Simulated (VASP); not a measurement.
# Pd (P6_3/mmc) in VASP: single point with RPBE

Aim: the single point of Pd with RPBE.

Program: VASP 6.6.1. These are calculated values, not measurements. Logs are shortened: lines on timing, memory, paths and dates and some standing lists are left out, and cuts for length are marked.

## (1) The cell of the first run

The structure is hexagonal, space group P6_3/mmc (No. 194). The conventional cell has a = 2.806 Å, b = 2.806 Å, c = 9.279 Å, α = 90.00°, β = 90.00°, γ = 120.00°. Pd (site symmetry -3m) has 12 Pd at 2.81 to 2.83 Å within 3.7 Å. Pd (site symmetry -6m2) has 12 Pd at 2.81 to 2.83 Å within 3.7 Å.

This isn't the form of Pd at room conditions, which is fcc.

## (2) Single point, RPBE, collinear spin

The input, INCAR:

```
PREC = Accurate ; ENCUT = 500
EDIFF = 1E-6 ; ISMEAR = -1
SIGMA = 0.05 ; LREAL = False
LASPH = True ; NELM = 200
ALGO = Normal ; ISIF = 2
LWAVE = False ; LCHARG = True
ISPIN = 2 ; MAGMOM = 0.5 0.5 -0.5 -0.5
LORBIT = 11 ; LMAXMIX = 4
GGA = RP ; LELF = True
LVHAR = True ; NBANDS = 32
GGA_COMPAT = False
```

The input, KPOINTS:

```
regular mesh
0
Gamma
  13 13 4
```

The input, POSCAR:

```
Pd
1.0
    2.8055080290      0.0000000000      0.0000000000
   -1.4027540145      2.4296412237      0.0000000000
    0.0000000000      0.0000000000      9.2794673455
Pd
4
Direct
    1.0000000000      1.0000000000      0.0000000000
    1.0000000000      1.0000000000      0.5000000000
    0.3333333333      0.6666666667      0.2500000000
    0.6666666667      0.3333333333      0.7500000000
```

Potentials or basis: VASP PAW PBE potentials, release 64 (Pd).

Launch:

```bash
> cat potpaw_PBE.64/Pd/POTCAR > POTCAR
> mpirun -np 1 vasp_std > vasp.out
```

OUTCAR:

```text
PREC = Accurate
   ENCUT = 500
   EDIFF = 1E-6
   ISMEAR = -1
   LREAL = False
   LASPH = True
   NELM = 200
   ISIF = 2
   ISPIN = 2
   LORBIT = 11
   GGA = RP

 ion  position               nearest neighbor table
   1  0.000  0.000  0.000-   3 2.83   4 2.83   4 2.83   3 2.83   4 2.83   3 2.83
   2  0.000  0.000  0.500-   3 2.83   4 2.83   4 2.83   3 2.83   4 2.83   3 2.83
   3  0.333  0.667  0.250-   1 2.83   2 2.83   1 2.83   2 2.83   1 2.83   2 2.83
   4  0.667  0.333  0.750-   1 2.83   2 2.83   1 2.83   2 2.83   1 2.83   2 2.83

  LATTYP: Found a hexagonal cell.
 ALAT       =     2.8055080290
 C/A-ratio  =     3.3075889463

  Lattice vectors:

 A1 = (   2.8055080290,   0.0000000000,   0.0000000000)
 A2 = (  -1.4027540145,   2.4296412237,   0.0000000000)
 A3 = (   0.0000000000,   0.0000000000,   9.2794673455)

Analysis of symmetry for initial positions (statically):
=====================================================================
 Subroutine PRICEL returns:
 Original cell was already a primitive cell.

 Routine SETGRP: Setting up the symmetry group for a
 hexagonal supercell.

 Subroutine GETGRP returns: Found 24 space group operations
 (whereof 12 operations were pure point group operations)
 out of a pool of 24 trial point group operations.

The static configuration has the point symmetry D_3d.
 The point group associated with its full space group is D_6h.

Analysis of symmetry for dynamics (positions and initial velocities):
=====================================================================
 Subroutine PRICEL returns:
 Original cell was already a primitive cell.

 Routine SETGRP: Setting up the symmetry group for a
 hexagonal supercell.

 Subroutine GETGRP returns: Found 24 space group operations
 (whereof 12 operations were pure point group operations)
 out of a pool of 24 trial point group operations.

The dynamic configuration has the point symmetry D_3d.
 The point group associated with its full space group is D_6h.

Analysis of structural, dynamic, and magnetic symmetry:
=====================================================================
 Subroutine PRICEL returns:
 Original cell was already a primitive cell.

 Routine SETGRP: Setting up the symmetry group for a
 hexagonal supercell.

 Subroutine GETGRP returns: Found 24 space group operations
 (whereof 12 operations were pure point group operations)
 out of a pool of 24 trial point group operations.

The overall configuration has the point symmetry D_3d.
 The point group associated with its full space group is D_6h.

 Subroutine INISYM returns: Found 24 space group operations
 (whereof 12 operations are pure point group operations),
 and found     1 'primitive' translations

----------------------------------------------------------------------------------------

                                     Primitive cell

  volume of cell :      63.2524

  direct lattice vectors                    reciprocal lattice vectors
     2.805508029  0.000000000  0.000000000     0.356441682  0.205791701  0.000000000
    -1.402754014  2.429641224  0.000000000     0.000000000  0.411583402  0.000000000
     0.000000000  0.000000000  9.279467346     0.000000000  0.000000000  0.107764806

  length of vectors
     2.805508029  2.805508029  9.279467346     0.411583402  0.411583402  0.107764806

  position of ions in fractional coordinates (direct lattice)
     0.000000000  0.000000000  0.000000000
     0.000000000  0.000000000  0.500000000
     0.333333333  0.666666667  0.250000000
     0.666666667  0.333333333  0.750000000

  ion indices of the primitive-cell ions
   primitive index   ion index
                 1           1
                 2           2
                 3           3
                 4           4

----------------------------------------------------------------------------------------

 KPOINTS: regular mesh

Automatic generation of k-mesh.
 Grid dimensions read from file:
 generate k-points for:   13   13    4

 Generating k-lattice:

  Cartesian coordinates                     Fractional coordinates (reciprocal lattice)
     0.027418591  0.015830131  0.000000000     0.076923077  0.000000000  0.000000000
     0.000000000  0.031660262  0.000000000     0.000000000  0.076923077  0.000000000
     0.000000000  0.000000000  0.026941202     0.000000000  0.000000000  0.250000000

  Length of vectors
     0.031660262  0.031660262  0.026941202

  Shift w.r.t. Gamma in fractional coordinates (k-lattice)
     0.000000000  0.000000000  0.000000000

 Subroutine IBZKPT returns following result:
 ===========================================

 Found     63 irreducible k-points:

 Following reciprocal coordinates:
            Coordinates               Weight
  0.000000  0.000000  0.000000      1.000000
  0.076923  0.000000  0.000000      6.000000
  0.153846  0.000000  0.000000      6.000000
  0.230769  0.000000  0.000000      6.000000
  0.307692  0.000000  0.000000      6.000000
  0.384615  0.000000  0.000000      6.000000
[... 16 lines left out ...]
  0.076923  0.000000  0.250000     12.000000
  0.153846  0.000000  0.250000     12.000000
 [... further k-points ...]
   k-points           NKPTS =     63   k-points in BZ     NKDIM =     63   number of bands    NBANDS=     32
   number of dos      NEDOS =    301   number of ions     NIONS =      4
   total plane-waves  NPLWV =  28000
   dimension x,y,z NGX =    20 NGY =   20 NGZ =   70
   dimension x,y,z NGXF=    40 NGYF=   40 NGZF=  140
   ions per type =               4
   NGX,Y,Z   is equivalent  to a cutoff of  11.85, 11.85, 12.54 a.u.
   NGXF,Y,Z  is equivalent  to a cutoff of  23.70, 23.70, 25.08 a.u.
 SYSTEM =  unknown system
   PREC   = accura    normal or accurate (medium, high low for compatibility)
   ISTART =      0    job   : 0-new  1-cont  2-samecut
   ICHARG =      2    charge: 1-file 2-atom 10-const
   ISPIN  =      2    spin polarized calculation?
   LNONCOLLINEAR =      F non collinear calculations
   LSORBIT =      F    spin-orbit coupling
   LASPH  =      T    aspherical Exc in radial PAW
   ENCUT  =  500.0 eV  36.75 Ry    6.06 a.u.   5.12  5.12 16.92*2*pi/ulx,y,z
   NELM   =    200;   NELMIN=  2; NELMDL= -5     # of ELM steps
   EDIFF  = 0.1E-05   stopping-criterion for ELM
   LREAL  =      F    real-space projection
   EDIFFG = 0.1E-04   stopping-criterion for IOM
   NSW    =      0    number of steps for IOM
   IBRION =     -1    ionic relax: 0-MD 1-quasi-New 2-CG
   NFREE  =      0    steps in history (QN), initial steepest desc. (CG)
   ISIF   =      2    stress and relaxation
   ISYM   =      2    0-nonsym 1-usesym 2-fastsym
   POTIM  = 0.5000    time-step for ionic-motion
   TEBEG  =    0.0;   TEEND  =   0.0 temperature during run
   PSTRESS=    0.0 pullay stress
   NELECT =      40.0000    total number of electrons
   NUPDOWN=      -1.0000    fix difference up-down
   EMIN   =  10.00;   EMAX   =-10.00  energy-range for DOS
   EFERMI =   0.00;   METHOD = LEGACY
   ISMEAR =    -1;   SIGMA  =   0.05  broadening in eV -4-tet -1-fermi 0-gaus
   EFERMI_NEDOS =   21; number of points for ismear=-14 and -15
   IALGO  =     38    algorithm
   IMIX   =      4    mixing-type and parameters
     AMIX     =   0.40;   BMIX     =  1.00
     AMIX_MAG =   1.60;   BMIX_MAG =  1.00
  volume/ion in A,a.u.               =      15.81       106.71
  Fermi-wavevector in a.u.,A,eV,Ry     =   1.405193  2.655429 26.865613  1.974567
  Thomas-Fermi vector in A             =   2.527679
   LORBIT       =     11    0 simple, 1 ext, 2 COOP (PROOUT), +10 PAW based schemes
   GGA     = RP    functional components
   LHFCALC =     F    Hartree Fock is set to
   AEXX    =    0.0000 exact exchange contribution
   IVDW    =     0    specifies the selected vdW correction
   LEPSILON=     F    determine dielectric tensor
   LRPA    =     F    only Hartree local field effects (RPA)
 spin polarized calculation
  energy-cutoff  :      500.00
  volume of cell :       63.25
 maximum number of plane-waves:      1631
   NGX = 11   NGY = 11   NGZ = 33

 number of electron      39.9999997 magnetization       0.0371067

 Free energy of the ion-electron system (eV)
  ---------------------------------------------------
  ext. energy  EPLUGINS =         0.00000000
  ---------------------------------------------------
  free energy    TOTEN  =       -18.50173793 eV

  energy without entropy =      -18.42133469  energy(sigma->0) =      -18.46153631

 E-fermi :   8.7853     XC(G=0): -12.6398

 val. band max:        8.7828373861   @ k =   0.3846   0.0769   0.5000
 cond. band min:       8.7861543986   @ k =   0.3077   0.2308   0.0000
 fundamental gap:      0.0033170125
 Fermi energy:         8.7852777666

 spin component 1

 k-point     1 :       0.0000    0.0000    0.0000
  band No.  band energies     occupation
      1       2.1947      1.00000
      2       3.7698      1.00000
      3       3.7746      1.00000
      4       4.0016      1.00000
      5       6.1730      1.00000
      6       6.1919      1.00000
[... 829 lines left out ...]
     31      27.1997      0.00000
     32      27.3173      0.00000

 [... further k-points ...]

 spin component 2

 k-point     1 :       0.0000    0.0000    0.0000
  band No.  band energies     occupation
      1       2.1933      1.00000
      2       3.7702      1.00000
      3       3.7748      1.00000
      4       4.0061      1.00000
      5       6.1810      1.00000
      6       6.1969      1.00000
[... 829 lines left out ...]
     31      27.1982      0.00000
     32      27.3192      0.00000

 [... further k-points ...]

------------------------ aborting loop because EDIFF is reached ----------------------------------------

  FORCE on cell =-STRESS in cart. coord.  units (eV):
  Direction    XX          YY          ZZ          XY          YZ          ZX
  --------------------------------------------------------------------------------------
  -------------------------------------------------------------------------------------
  Total       -0.0822258     -0.0822258     -0.0879292     -0.0000000      0.0000000     -0.0000000
  in kB       -2.0827734     -2.0827734     -2.2272401     -0.0000000      0.0000000     -0.0000000
  external PRESSURE =      -2.1309289 kB  Pullay stress =       0.0000000 kB

 VOLUME and BASIS-vectors are now :
 -----------------------------------------------------------------------------
  energy-cutoff  :      500.00
  volume of cell :       63.25
      direct lattice vectors                 reciprocal lattice vectors
     2.805508029  0.000000000  0.000000000     0.356441682  0.205791701  0.000000000
    -1.402754014  2.429641224  0.000000000     0.000000000  0.411583402  0.000000000
     0.000000000  0.000000000  9.279467346     0.000000000  0.000000000  0.107764806

 POSITION                                       TOTAL-FORCE (eV/Angst)
 -----------------------------------------------------------------------------------
      0.00000      0.00000      0.00000         0.000000      0.000000     -0.000000
      0.00000      0.00000      4.63973         0.000000      0.000000     -0.000000
     -0.00000      1.61976      2.31987        -0.000000     -0.000000      0.000000
      1.40275      0.80988      6.95960        -0.000000      0.000000     -0.000000
 -----------------------------------------------------------------------------------
    total drift:                                0.000000     -0.000000      0.000000

  FREE ENERGIE OF THE ION-ELECTRON SYSTEM (eV)
  ---------------------------------------------------
  free  energy   TOTEN  =       -18.5017379295 eV

  energy  without entropy=      -18.4213346902  energy(sigma->0) =      -18.46153631

 total charge

# of ion       s       p       d       tot
------------------------------------------
    1        0.456   0.403   8.456   9.316
    2        0.456   0.403   8.456   9.316
    3        0.457   0.405   8.452   9.314
    4        0.457   0.405   8.452   9.314
--------------------------------------------------
tot          1.827   1.617  33.817  37.261

 magnetization (x)

# of ion       s       p       d       tot
------------------------------------------
    1       -0.000  -0.000   0.012   0.011
    2       -0.000  -0.000   0.012   0.011
    3       -0.000  -0.000   0.011   0.011
    4       -0.000  -0.000   0.011   0.011
--------------------------------------------------
tot         -0.001  -0.001   0.046   0.044
```

Wall time 3.7 min (1 thread of Oxide Virtual Turin-like, shared host); peak memory 0.26 GiB.

What came out:

```
Free energy                                           : -18.5017 eV
Pressure                                              : -0.2 GPa
Band gap on the k mesh                                : zero (filled and empty bands overlap)
Net moment                                            : 0.04 μB per cell
Valence electrons inside the program's atomic spheres : Pd 9.32, 9.31 (each value once)
```

Levels at points of the mesh, in eV from the Fermi level:
Spin up:
```
           k point  band 16  band 17  band 18  band 19  band 20  band 21  band 22  band 23  band 24  band 25
(0.00, 0.00, 0.00)    -1.36    -1.36    -0.95    -0.95    -0.64    -0.64    -0.13    -0.13     1.08     6.62
(0.00, 0.00, 0.50)    -1.17    -1.17    -1.17    -0.73    -0.73    -0.35    -0.35    -0.35    -0.35     9.25
```
Spin down:
```
           k point  band 17  band 18  band 19  band 20  band 21  band 22  band 23  band 24
(0.00, 0.00, 0.00)    -1.35    -0.94    -0.94    -0.64    -0.64    -0.13    -0.13     1.08
(0.00, 0.00, 0.50)    -1.16    -1.16    -0.73    -0.73    -0.34    -0.34    -0.34    -0.34
```

Caveat: the PAW data sets were made with another functional, which shifts forces and pressure a little.
